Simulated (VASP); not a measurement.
# O (R-3m) in VASP: notebook, part 2 of 3

VASP 6.6.1. Earlier steps stand in the parts before.

## 3. Electric field gradients, PBEsol (11.24 Å³/atom)

This run uses another cell than the first one, of 11.24 Å³/atom.

The input, INCAR:

```
PREC = Accurate ; ENCUT = 520
EDIFF = 1E-8 ; ISMEAR = -1
SIGMA = 0.02 ; LREAL = F
LASPH = T ; NELM = 120
ALGO = Normal ; ISIF = 2
LWAVE = F ; LCHARG = F
GGA = PS ; LEFG = T
NBANDS = 13 ; GGA_COMPAT = F
```

The input, KPOINTS:

```
regular mesh
0
Gamma
  10 10 10
```

The input, POSCAR:

```
O
1.0
    1.3942929299      0.8049953984      3.3387233343
   -1.3942929299      0.8049953984      3.3387233343
    0.0000000000     -1.6099907968      3.3387233343
O
2
Direct
    0.0577000000      0.0577000000      0.0577000000
    0.9423000000      0.9423000000      0.9423000000
```

Potentials or basis: VASP PAW PBE potentials, release 64 (O).

On the command line:

```console
$ cat potpaw_PBE.64/O/POTCAR > POTCAR
$ mpirun -np 1 vasp_std > vasp.out
```

OUTCAR:

```text
PREC = Accurate
   ENCUT = 520
   EDIFF = 1E-8
   ISMEAR = -1
   LREAL = F
   LASPH = T
   NELM = 120
   ISIF = 2
   GGA = PS

 ion  position               nearest neighbor table
   1  0.058  0.058  0.058-   2 1.16
   2  0.942  0.942  0.942-   1 1.16

  LATTYP: Found a trigonal (rhomboedric) cell.
 ALAT       =     3.7066351141
 COS(alpha) =     0.7170052526

  Lattice vectors:

 A1 = (   1.3942929299,   0.8049953984,   3.3387233343)
 A2 = (  -1.3942929299,   0.8049953984,   3.3387233343)
 A3 = (   0.0000000000,  -1.6099907968,   3.3387233343)

Analysis of symmetry for initial positions (statically):
=====================================================================
 Subroutine PRICEL returns:
 Original cell was already a primitive cell.

 Routine SETGRP: Setting up the symmetry group for a
 trigonal (rhombohedral) supercell.

 Subroutine GETGRP returns: Found 12 space group operations
 (whereof 12 operations were pure point group operations)
[... 570 lines left out ...]
      direct lattice vectors                 reciprocal lattice vectors
     1.394292930  0.804995398  3.338723334     0.358604702  0.207040521  0.099838561
    -1.394292930  0.804995398  3.338723334    -0.358604702  0.207040521  0.099838561
     0.000000000 -1.609990797  3.338723334     0.000000000 -0.414081042  0.099838561

 POSITION                                       TOTAL-FORCE (eV/Angst)
 -----------------------------------------------------------------------------------
      0.00000      0.00000      0.57793         0.000000      0.000000      6.603094
      0.00000      0.00000      9.43824         0.000000     -0.000000     -6.603094
 -----------------------------------------------------------------------------------
    total drift:                                0.000000     -0.000000      0.000000

  FREE ENERGIE OF THE ION-ELECTRON SYSTEM (eV)
  ---------------------------------------------------
  free  energy   TOTEN  =        -9.7409742336 eV

  energy  without entropy=       -9.7394758404  energy(sigma->0) =       -9.74022504

 Electric field gradients (V/A^2)
---------------------------------------------------------------------
 ion       V_xx      V_yy      V_zz      V_xy      V_xz      V_yz
---------------------------------------------------------------------
   1     -54.088   -54.088   108.175    -0.000     0.000    -0.000
   2     -54.088   -54.088   108.175     0.000    -0.000    -0.000
---------------------------------------------------------------------

 Electric field gradients after diagonalization (V/A^2)
 (convention: |V_zz| > |V_xx| > |V_yy|)
----------------------------------------------------------------------
 ion       V_xx      V_yy      V_zz     asymmetry (V_yy - V_xx)/ V_zz
----------------------------------------------------------------------
   1     -54.088   -54.088   108.175       0.000
   2     -54.088   -54.088   108.175       0.000
----------------------------------------------------------------------

           NMR quadrupolar parameters

 Cq : quadrupolar parameter    Cq=e*Q*V_zz/h
 eta: asymmetry parameters     (V_yy - V_xx)/ V_zz
 Q  : nuclear electric quadrupole moment in mb (millibarn)
----------------------------------------------------------------------
 ion       Cq(MHz)       eta       Q (mb)
----------------------------------------------------------------------
   1       0.262       0.000       1.000
   2       0.262       0.000       1.000
----------------------------------------------------------------------
```

OSZICAR:

```text
N       E                     dE             d eps       ncg     rms          rms(c)
DAV:   1     0.372825903801E+02    0.37283E+02   -0.63658E+03  3024   0.856E+02
DAV:   2    -0.878459846803E+01   -0.46067E+02   -0.44318E+02  3884   0.186E+02
DAV:   3    -0.100755039188E+02   -0.12909E+01   -0.12840E+01  3406   0.288E+01
DAV:   4    -0.100789121131E+02   -0.34082E-02   -0.34081E-02  3496   0.179E+00
DAV:   5    -0.100789240390E+02   -0.11926E-04   -0.11926E-04  3396   0.989E-02    0.456E+00
DAV:   6    -0.980154759023E+01    0.27738E+00   -0.22446E-01  3366   0.441E+00    0.239E+00
DAV:   7    -0.973863999808E+01    0.62908E-01   -0.20962E-01  3536   0.411E+00    0.462E-01
DAV:   8    -0.974097593575E+01   -0.23359E-02   -0.14680E-02  3056   0.103E+00    0.609E-02
DAV:   9    -0.974096660383E+01    0.93319E-05   -0.20051E-04  3611   0.128E-01    0.242E-02
DAV:  10    -0.974097348148E+01   -0.68776E-05   -0.19574E-05  3076   0.439E-02    0.669E-03
DAV:  11    -0.974097466540E+01   -0.11839E-05   -0.39273E-06  3316   0.182E-02    0.553E-03
DAV:  12    -0.974097419378E+01    0.47162E-06   -0.73310E-07  3356   0.809E-03    0.178E-03
DAV:  13    -0.974097422404E+01   -0.30256E-07   -0.13518E-07  3101   0.329E-03    0.201E-04
DAV:  14    -0.974097423363E+01   -0.95947E-08   -0.35933E-09  1855   0.533E-04
   1 F= -.97409742E+01 E0= -.97402250E+01  d E =-.149839E-02
```

stdout:

```text
POSCAR found type information on POSCAR O
 POSCAR found :  1 types and       2 ions
 scaLAPACK will be used
 -----------------------------------------------------------------------------
|                                                                             |
|                                                                             |
|     You enforced a specific xc type in the INCAR file but a different       |
|     I HOPE YOU KNOW WHAT YOU ARE DOING!                                     |
|                                                                             |
 -----------------------------------------------------------------------------

 LDA part: xc-table for (Slater+PW92), standard interpolation
 POSCAR, INCAR and KPOINTS ok, starting setup
 FFT: planning ... GRIDC
 FFT: planning ... GRID_SOFT
 FFT: planning ... GRID
 WAVECAR not read
 entering main loop
ion   1

ion   2
```

Run time: 62 s. Hardware: 1 thread of Intel Xeon (Emerald Rapids), shared host; peak memory 0.16 GiB.

Results:

* Free energy: -9.7410 eV
* Pressure: 14.3 GPa
* Largest force: 6.603 eV/Å
* Band gap on the k mesh: zero (bands 6 and 7 overlap by 1.47 eV)
* Largest electric field gradient by atom: O +108.2 V/Å²

Forces on the atoms (eV/Å):
```
O    0.000  0.000  6.603
O    0.000  0.000 -6.603
```

Levels at points of the mesh, in eV from the Fermi level:
```tsv
k point	band 4	band 5	band 6	band 7	band 8	band 9
(0.00, 0.00, 0.00)	-7.01	-7.01	0.63	0.63	8.26	12.34
(0.50, 0.00, 0.00)	-8.20	-7.44	-0.83	0.08	10.95	12.53
(0.50, 0.50, 0.00)	-7.66	-7.50	-1.52	0.68	10.66	11.48
(0.50, 0.50, 0.50)	-7.12	-7.12	0.91	0.91	8.35	8.39
```

Electric field gradients, principal values (V/Å²):
```csv
atom,least,middle,greatest (by size)
1 O,-54.088,-54.088,108.175
2 O,-54.088,-54.088,108.175
```

Caveat: the standard files for N, O and F lose accuracy on very short bonds; spin is off for a triplet molecule; the stress differs along the axes, from -9 to 61 GPa; this functional lacks dispersion, which holds the molecules together, so the pressure and a relaxed volume are unreliable; without QUAD_EFG the Cq values of the log hold for a quadrupole moment of 1 mb, not for the nuclei; the PAW data sets were made with another functional, which shifts forces and pressure a little.

## 4. Electric field gradients, PBEsol (zz strain of +2 %)

The input, INCAR:

```
SYSTEM = O
PREC = Accurate ; ENCUT = 520
EDIFF = 1E-8 ; ISMEAR = -1
SIGMA = 0.02 ; LREAL = .False.
LASPH = .True. ; NELM = 120
ALGO = Normal ; ISIF = 2
LWAVE = .False. ; LCHARG = .False.
GGA = PS ; LEFG = .True.
NBANDS = 13 ; GGA_COMPAT = .False.
```

The input, KPOINTS:

```
regular mesh
0
Gamma
  10 10 10
  0 0 0
```

The input, POSCAR:

```
O
1.0
    1.4233490221      0.8217709410      3.4764660000
   -1.4233490221      0.8217709410      3.4764660000
    0.0000000000     -1.6435418821      3.4764660000
O
2
Direct
    0.0577000000      0.0577000000      0.0577000000
    0.9423000000      0.9423000000      0.9423000000
```

Potentials or basis: VASP PAW PBE potentials, release 64 (O).

On the command line:

```console
$ cat potpaw_PBE.64/O/POTCAR > POTCAR
$ mpirun -np 1 vasp_std > vasp.out
```

OUTCAR:

```text
SYSTEM = O
   PREC = Accurate
   ENCUT = 520
   EDIFF = 1E-8
   ISMEAR = -1
   LREAL = .False.
   LASPH = .True.
   NELM = 120
   ISIF = 2
   GGA = PS

 ion  position               nearest neighbor table
   1  0.058  0.058  0.058-   2 1.20
   2  0.942  0.942  0.942-   1 1.20

  LATTYP: Found a trigonal (rhomboedric) cell.
 ALAT       =     3.8453927975
 COS(alpha) =     0.7259868576

  Lattice vectors:

 A1 = (   1.4233490221,   0.8217709410,   3.4764660000)
 A2 = (  -1.4233490221,   0.8217709410,   3.4764660000)
 A3 = (   0.0000000000,  -1.6435418821,   3.4764660000)

Analysis of symmetry for initial positions (statically):
=====================================================================
 Subroutine PRICEL returns:
 Original cell was already a primitive cell.

 Routine SETGRP: Setting up the symmetry group for a
 trigonal (rhombohedral) supercell.

[... 572 lines left out ...]
  volume of cell :       24.40
      direct lattice vectors                 reciprocal lattice vectors
     1.423349022  0.821770941  3.476466000     0.351284184  0.202814018  0.095882811
    -1.423349022  0.821770941  3.476466000    -0.351284184  0.202814018  0.095882811
     0.000000000 -1.643541882  3.476466000     0.000000000 -0.405628037  0.095882811

 POSITION                                       TOTAL-FORCE (eV/Angst)
 -----------------------------------------------------------------------------------
      0.00000     -0.00000      0.60178         0.000000     -0.000000      1.702272
      0.00000     -0.00000      9.82762         0.000000      0.000000     -1.702272
 -----------------------------------------------------------------------------------
    total drift:                               -0.000000     -0.000000      0.000000

  FREE ENERGIE OF THE ION-ELECTRON SYSTEM (eV)
  ---------------------------------------------------
  free  energy   TOTEN  =        -9.9132027427 eV

  energy  without entropy=       -9.9111221869  energy(sigma->0) =       -9.91216246

 Electric field gradients (V/A^2)
---------------------------------------------------------------------
 ion       V_xx      V_yy      V_zz      V_xy      V_xz      V_yz
---------------------------------------------------------------------
   1     -61.280   -61.280   122.559    -0.000    -0.000     0.000
   2     -61.280   -61.280   122.559    -0.000    -0.000     0.000
---------------------------------------------------------------------

 Electric field gradients after diagonalization (V/A^2)
 (convention: |V_zz| > |V_xx| > |V_yy|)
----------------------------------------------------------------------
 ion       V_xx      V_yy      V_zz     asymmetry (V_yy - V_xx)/ V_zz
----------------------------------------------------------------------
   1     -61.280   -61.280   122.559       0.000
   2     -61.280   -61.280   122.559       0.000
----------------------------------------------------------------------

           NMR quadrupolar parameters

 Cq : quadrupolar parameter    Cq=e*Q*V_zz/h
 eta: asymmetry parameters     (V_yy - V_xx)/ V_zz
 Q  : nuclear electric quadrupole moment in mb (millibarn)
----------------------------------------------------------------------
 ion       Cq(MHz)       eta       Q (mb)
----------------------------------------------------------------------
   1       0.296       0.000       1.000
   2       0.296       0.000       1.000
----------------------------------------------------------------------
```

OSZICAR:

```text
N       E                     dE             d eps       ncg     rms          rms(c)
DAV:   1     0.360152135143E+02    0.36015E+02   -0.63569E+03  3088   0.846E+02
DAV:   2    -0.887966160551E+01   -0.44895E+02   -0.43304E+02  3912   0.180E+02
DAV:   3    -0.102054389480E+02   -0.13258E+01   -0.13002E+01  3419   0.282E+01
DAV:   4    -0.102091708662E+02   -0.37319E-02   -0.37318E-02  3471   0.181E+00
DAV:   5    -0.102091849495E+02   -0.14083E-04   -0.14083E-04  3406   0.103E-01    0.438E+00
DAV:   6    -0.996887608549E+01    0.24031E+00   -0.21323E-01  3336   0.415E+00    0.233E+00
DAV:   7    -0.991153345277E+01    0.57343E-01   -0.19896E-01  3491   0.389E+00    0.442E-01
DAV:   8    -0.991324988654E+01   -0.17164E-02   -0.14892E-02  3071   0.102E+00    0.485E-02
DAV:   9    -0.991319426644E+01    0.55620E-04   -0.28131E-04  3456   0.151E-01    0.233E-02
DAV:  10    -0.991320228944E+01   -0.80230E-05   -0.32485E-05  3261   0.480E-02    0.758E-03
DAV:  11    -0.991320268998E+01   -0.40054E-06   -0.40721E-06  3316   0.191E-02    0.317E-03
DAV:  12    -0.991320274880E+01   -0.58819E-07   -0.50247E-07  3176   0.638E-03    0.291E-04
DAV:  13    -0.991320274266E+01    0.61386E-08   -0.19373E-08  3406   0.128E-03
   1 F= -.99132027E+01 E0= -.99121625E+01  d E =-.208056E-02
```

Wall time 1.7 min (1 thread of Intel Xeon 8481C, shared host); peak memory 0.17 GiB.

Results:

```yaml
Free_energy: -9.9132 eV
Pressure: -0.3 GPa
Largest_force: 1.702 eV/Å
Band_gap_on_the_k_mesh: zero (bands 6 and 7 overlap by 1.31 eV)
Largest_electric_field_gradient_by_atom: O +122.6 V/Å²
```

Forces in eV/Å, atoms in the order of the input:
```
O    0.000  0.000  1.702
O    0.000  0.000 -1.702
```

Levels at points of the mesh, in eV from the Fermi level:
| k point | band 4 | band 5 | band 6 | band 7 | band 8 | band 9 |
| --- | --- | --- | --- | --- | --- | --- |
| (0.00, 0.00, 0.00) | -6.17 | -6.17 | 0.57 | 0.57 | 8.20 | 11.01 |
| (0.50, 0.00, 0.00) | -7.63 | -6.57 | -0.79 | 0.09 | 10.06 | 12.58 |
| (0.50, 0.50, 0.00) | -7.05 | -6.76 | -1.35 | 0.57 | 9.46 | 11.75 |
| (0.50, 0.50, 0.50) | -6.26 | -6.26 | 0.79 | 0.79 | 7.44 | 8.55 |

Electric field gradients, principal values (V/Å²):
| atom | least | middle | greatest (by size) |
| --- | --- | --- | --- |
| 1 O | -61.280 | -61.280 | 122.559 |
| 2 O | -61.280 | -61.280 | 122.559 |

Caveat: the cell differs from its parent crystal (zz strain of +2 %); the standard files for N, O and F lose accuracy on very short bonds; spin is off for a triplet molecule; the stress differs along the axes, from -9 to 17 GPa; this functional lacks dispersion, which holds the molecules together, so the pressure and a relaxed volume are unreliable; without QUAD_EFG the Cq values of the log hold for a quadrupole moment of 1 mb, not for the nuclei; the PAW data sets were made with another functional, which shifts forces and pressure a little.

(Part 2 of 3 ends here.)
